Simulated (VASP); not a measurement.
Here is a VASP 6.6.1 calculation.

The input INCAR:

```
ALGO     = Normal         # electronic algorithm
DIPOL    = 0.5 0.5 0.344
EDIFF    = 1E-6           # SCF threshold, eV
ENCUT    = 520            # plane-wave cutoff, eV
GGA      = PE             # functional
GGA_COMPAT= False        
IDIPOL   = 3            
ISIF     = 2              # what is computed and relaxed
ISMEAR   = 0              # smearing method
ISPIN    = 2              # spin polarisation
LASPH    = True           # aspherical terms in the spheres
LCHARG   = True           # write CHGCAR
LDIPOL   = True         
LELF     = True           # ELF
LORBIT   = 11             # projections on sites
LREAL    = False          # projectors in reciprocal space
LVACPOTAV= True         
LVHAR    = True         
LWAVE    = False          # write WAVECAR
MAGMOM   = 0 0 0 0 2      # initial moments
NBANDS   = 23             # bands
NELM     = 200            # most SCF steps
NELMDL   = -8           
PREC     = Accurate       # precision mode
SIGMA    = 0.05           # smearing width, eV
```

Contents of KPOINTS:

```
k-points
0
Gamma
  7 7 1
```

Contents of POSCAR:

```
Si4O
1.0
    3.8675355712      0.0000000000      0.0000000000
    0.0000000000      3.8675355712      0.0000000000
    0.0000000000      0.0000000000     19.6115149722
Si O
4 1
Direct
    0.0000000000      0.5000000000      0.2039618054
    0.0000000000      0.0000000000      0.2736851448
    0.5000000000      0.0000000000      0.3452315372
    0.5000000000      0.5000000000      0.4136098095
    0.6666666667      0.5000000000      0.4849861162
```

Potentials or basis: VASP PAW PBE potentials, release 64 (Si, O).

The run is started by

```console
$ cat potpaw_PBE.64/Si/POTCAR potpaw_PBE.64/O/POTCAR > POTCAR
$ mpirun -np 1 vasp_std > vasp.out
```

(1) Estimate the net moment.

(2) Estimate the site moments.

(3) What does it give for the largest force?

## Answers

(1) 0.25 μB per cell.

(2) Si +0.04, +0.01, +0.03, +0.00; O +0.04 μB.

(3) 0.565 eV/Å.

Caveat: a moment this small can come from the mesh or the smearing.

Time and hardware: the PBE single point behind this (5 atoms in its input) took 11 min (wall time) on one MPI rank of virtual AMD Turin. The host was shared with other jobs, which can slow a run.
